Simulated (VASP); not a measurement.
# AgCl (I4mm) in VASP: further runs, part 2 of 2

VASP 6.6.1. The steps go on from the part before.

### Step 3. Single point, PBE (atom 2 (Cl) moved by (-0.225, +0.000) A along x and y)

Contents of INCAR:

```
SYSTEM = AgCl
ALGO     = Normal         ! electronic algorithm
EDIFF    = 1E-6           ! SCF threshold, eV
ENCUT    = 500            ! plane-wave cutoff, eV
GGA      = PE             ! functional
GGA_COMPAT= .False.      
ISIF     = 2              ! what is computed and relaxed
ISMEAR   = 0              ! smearing method
LASPH    = .True.         ! aspherical terms in the spheres
LCHARG   = .False.        ! write CHGCAR
LREAL    = .False.        ! projectors in reciprocal space
LWAVE    = .False.        ! write WAVECAR
NBANDS   = 16             ! bands
NELM     = 120            ! most SCF steps
PREC     = Accurate       ! precision mode
SIGMA    = 0.05           ! smearing width, eV
```

Contents of KPOINTS:

```
k-points
0
Gamma
  8 8 8
  0 0 0
```

Contents of POSCAR:

```
AgCl
1.0
    0.0000000000      2.7731500000      2.7731500000
    2.7731500000      0.0000000000      2.7731500000
    2.7731500000      2.7731500000      0.0000000000
Ag Cl
1 1
Direct
    0.5000000000      0.5000000000      0.5000000000
    0.0405675856     -0.0405675856     -0.0405675856
```

Potentials or basis: VASP PAW PBE potentials, release 64 (Ag, Cl).

On the command line:

```bash
$ cat potpaw_PBE.64/Ag/POTCAR potpaw_PBE.64/Cl/POTCAR > POTCAR
$ mpirun -np 1 vasp_std > vasp.out
```

OUTCAR:

```text
SYSTEM = AgCl
   EDIFF = 1E-6
   ENCUT = 500
   GGA = PE
   ISIF = 2
   ISMEAR = 0
   LASPH = .True.
   LREAL = .False.
   NELM = 120
   PREC = Accurate

 ion  position               nearest neighbor table
   1  0.500  0.500  0.500-   2 2.55   2 2.78   2 2.78   2 2.78   2 2.78   2 3.00
   2  0.041  0.959  0.959-   1 2.55   1 2.78   1 2.78   1 2.78   1 2.78   1 3.00

  LATTYP: Found a face centered cubic cell.
 ALAT       =     5.5463000000

  Lattice vectors:

 A1 = (   0.0000000000,   2.7731500000,   2.7731500000)
 A2 = (   2.7731500000,   0.0000000000,   2.7731500000)
 A3 = (   2.7731500000,   2.7731500000,   0.0000000000)

Analysis of symmetry for initial positions (statically):
=====================================================================
 Subroutine PRICEL returns:
 Original cell was already a primitive cell.

 Routine SETGRP: Setting up the symmetry group for a
 face centered cubic supercell.

 Subroutine GETGRP returns: Found  8 space group operations
 (whereof  8 operations were pure point group operations)
 out of a pool of 48 trial point group operations.

The static configuration has the point symmetry C_4v.

Analysis of symmetry for dynamics (positions and initial velocities):
=====================================================================
 Subroutine PRICEL returns:
 Original cell was already a primitive cell.

 Routine SETGRP: Setting up the symmetry group for a
 face centered cubic supercell.

 Subroutine GETGRP returns: Found  8 space group operations
 (whereof  8 operations were pure point group operations)
 out of a pool of 48 trial point group operations.

The dynamic configuration has the point symmetry C_4v.

 Subroutine INISYM returns: Found  8 space group operations
 (whereof  8 operations are pure point group operations),
 and found     1 'primitive' translations

----------------------------------------------------------------------------------------

                                     Primitive cell

  volume of cell :      42.6530

  direct lattice vectors                    reciprocal lattice vectors
     0.000000000  2.773150000  2.773150000    -0.180300380  0.180300380  0.180300380
     2.773150000  0.000000000  2.773150000     0.180300380 -0.180300380  0.180300380
     2.773150000  2.773150000  0.000000000     0.180300380  0.180300380 -0.180300380

  length of vectors
     3.921826340  3.921826340  3.921826340     0.312289420  0.312289420  0.312289420

  position of ions in fractional coordinates (direct lattice)
     0.500000000  0.500000000  0.500000000
     0.040567586  0.959432414  0.959432414

  ion indices of the primitive-cell ions
   primitive index   ion index
                 1           1
                 2           2

----------------------------------------------------------------------------------------

 KPOINTS: k-points

Automatic generation of k-mesh.
 Grid dimensions read from file:
 generate k-points for:    8    8    8

 Generating k-lattice:

  Cartesian coordinates                     Fractional coordinates (reciprocal lattice)
    -0.022537548  0.022537548  0.022537548     0.125000000  0.000000000  0.000000000
     0.022537548 -0.022537548  0.022537548     0.000000000  0.125000000  0.000000000
     0.022537548  0.022537548 -0.022537548     0.000000000  0.000000000  0.125000000

  Length of vectors
     0.039036177  0.039036177  0.039036177

  Shift w.r.t. Gamma in fractional coordinates (k-lattice)
     0.000000000  0.000000000  0.000000000

 Subroutine IBZKPT returns following result:
 ===========================================

 Found     59 irreducible k-points:

 Following reciprocal coordinates:
            Coordinates               Weight
  0.000000  0.000000  0.000000      1.000000
  0.125000  0.000000  0.000000      8.000000
  0.250000  0.000000  0.000000      8.000000
  0.375000  0.000000  0.000000      8.000000
  0.500000  0.000000  0.000000      4.000000
  0.125000  0.125000  0.000000      4.000000
[... 16 lines left out ...]
  0.000000  0.375000  0.250000      8.000000
  0.500000  0.250000  0.000000     16.000000
 [... further k-points ...]
   k-points           NKPTS =     59   k-points in BZ     NKDIM =     59   number of bands    NBANDS=     16
   number of dos      NEDOS =    301   number of ions     NIONS =      2
   total plane-waves  NPLWV =  27000
   dimension x,y,z NGX =    30 NGY =   30 NGZ =   30
   dimension x,y,z NGXF=    60 NGYF=   60 NGZF=   60
   ions per type =               1   1
   NGX,Y,Z   is equivalent  to a cutoff of  12.72, 12.72, 12.72 a.u.
   NGXF,Y,Z  is equivalent  to a cutoff of  25.43, 25.43, 25.43 a.u.
 SYSTEM =  AgCl
   PREC   = accura    normal or accurate (medium, high low for compatibility)
   ISTART =      0    job   : 0-new  1-cont  2-samecut
   ICHARG =      2    charge: 1-file 2-atom 10-const
   ISPIN  =      1    spin polarized calculation?
   LNONCOLLINEAR =      F non collinear calculations
   LSORBIT =      F    spin-orbit coupling
   LASPH  =      T    aspherical Exc in radial PAW
   ENCUT  =  500.0 eV  36.75 Ry    6.06 a.u.   7.15  7.15  7.15*2*pi/ulx,y,z
   NELM   =    120;   NELMIN=  2; NELMDL= -5     # of ELM steps
   EDIFF  = 0.1E-05   stopping-criterion for ELM
   LREAL  =      F    real-space projection
   EDIFFG = 0.1E-04   stopping-criterion for IOM
   NSW    =      0    number of steps for IOM
   IBRION =     -1    ionic relax: 0-MD 1-quasi-New 2-CG
   NFREE  =      0    steps in history (QN), initial steepest desc. (CG)
   ISIF   =      2    stress and relaxation
   ISYM   =      2    0-nonsym 1-usesym 2-fastsym
   POTIM  = 0.5000    time-step for ionic-motion
   TEBEG  =    0.0;   TEEND  =   0.0 temperature during run
   PSTRESS=    0.0 pullay stress
   NELECT =      18.0000    total number of electrons
   NUPDOWN=      -1.0000    fix difference up-down
   EMIN   =  10.00;   EMAX   =-10.00  energy-range for DOS
   EFERMI =   0.00;   METHOD = LEGACY
   ISMEAR =     0;   SIGMA  =   0.05  broadening in eV -4-tet -1-fermi 0-gaus
   EFERMI_NEDOS =   21; number of points for ismear=-14 and -15
   IALGO  =     38    algorithm
   IMIX   =      4    mixing-type and parameters
     AMIX     =   0.40;   BMIX     =  1.00
     AMIX_MAG =   1.60;   BMIX_MAG =  1.00
  volume/ion in A,a.u.               =      21.33       143.92
  Fermi-wavevector in a.u.,A,eV,Ry     =   1.227955  2.320498 20.515850  1.507872
  Thomas-Fermi vector in A             =   2.362898
   LORBIT       =      0    0 simple, 1 ext, 2 COOP (PROOUT), +10 PAW based schemes
   GGA     = PE    functional components
   LHFCALC =     F    Hartree Fock is set to
   AEXX    =    0.0000 exact exchange contribution
   IVDW    =     0    specifies the selected vdW correction
   LEPSILON=     F    determine dielectric tensor
   LRPA    =     F    only Hartree local field effects (RPA)
 non-spin polarized calculation
 Gauss-broadening in eV      SIGMA  =   0.05
  energy-cutoff  :      500.00
  volume of cell :       42.65
 maximum number of plane-waves:      1106
 NGX is ok and might be reduce to    30

 number of electron      18.0000003 magnetization

 Free energy of the ion-electron system (eV)
  ---------------------------------------------------
  ext. energy  EPLUGINS =         0.00000000
  ---------------------------------------------------
  free energy    TOTEN  =        -5.36037961 eV

  energy without entropy =       -5.36037961  energy(sigma->0) =       -5.36037961

 E-fermi :   3.9800     XC(G=0):  -9.9561

 val. band max:        3.7756552617   @ k =   0.5000   0.0000   0.0000
 cond. band min:       4.7466976818   @ k =   0.0000   0.0000   0.0000
 fundamental gap:      0.9710424200
 Fermi energy:         3.9799721003

 k-point     1 :       0.0000    0.0000    0.0000
  band No.  band energies     occupation
      1     -11.3610      2.00000
      2       0.5896      2.00000
      3       0.9543      2.00000
      4       0.9543      2.00000
      5       1.3799      2.00000
      6       1.4225      2.00000
[... 8 lines left out ...]
     15      16.6534      0.00000
     16      17.3415      0.00000
[... 419 lines left out ...]
 k-point    24 :       0.5000    0.2500    0.0000
  band No.  band energies     occupation
      1     -10.9192      2.00000
      2      -0.8485      2.00000
      3      -0.3228      2.00000
      4       0.0128      2.00000
      5       1.4749      2.00000
      6       1.7681      2.00000
[... 8 lines left out ...]
     15      18.1436      0.00000
     16      19.0507      0.00000

 [... further k-points ...]

------------------------ aborting loop because EDIFF is reached ----------------------------------------

  FORCE on cell =-STRESS in cart. coord.  units (eV):
  Direction    XX          YY          ZZ          XY          YZ          ZX
  --------------------------------------------------------------------------------------
  -------------------------------------------------------------------------------------
  Total        1.0743177      0.4000994      0.4000994      0.0000000      0.0000000     -0.0000000
  in kB       40.3546174     15.0289413     15.0289413      0.0000000      0.0000000     -0.0000000
  external PRESSURE =      23.4708333 kB  Pullay stress =       0.0000000 kB

 VOLUME and BASIS-vectors are now :
 -----------------------------------------------------------------------------
  energy-cutoff  :      500.00
  volume of cell :       42.65
      direct lattice vectors                 reciprocal lattice vectors
     0.000000000  2.773150000  2.773150000    -0.180300380  0.180300380  0.180300380
     2.773150000  0.000000000  2.773150000     0.180300380 -0.180300380  0.180300380
     2.773150000  2.773150000  0.000000000     0.180300380  0.180300380 -0.180300380

 POSITION                                       TOTAL-FORCE (eV/Angst)
 -----------------------------------------------------------------------------------
      2.77315      2.77315      2.77315        -0.353965      0.000000      0.000000
      5.32130      2.77315      2.77315         0.353965      0.000000      0.000000
 -----------------------------------------------------------------------------------
    total drift:                               -0.000175      0.000000      0.000000

  FREE ENERGIE OF THE ION-ELECTRON SYSTEM (eV)
  ---------------------------------------------------
  free  energy   TOTEN  =        -5.3603796072 eV

  energy  without entropy=       -5.3603796072  energy(sigma->0) =       -5.36037961
```

Run time: 29 s. Hardware: 1 thread of Intel Xeon Platinum 8488C (Sapphire Rapids), shared host; peak memory 0.18 GiB.

Results:

- Free energy: -5.3604 eV
- Pressure: 2.3 GPa
- Largest force: 0.354 eV/Å
- Band gap on the k mesh: 0.97 eV (least direct gap 2.46 eV)

Forces on the atoms (eV/Å):
```
Ag  -0.354  0.000  0.000
Cl   0.354  0.000  0.000
```

Caveat: the cell differs from its parent crystal (atom 2 (Cl) moved by (-0.225, +0.000) A along x and y). A k mesh can miss the band edges.
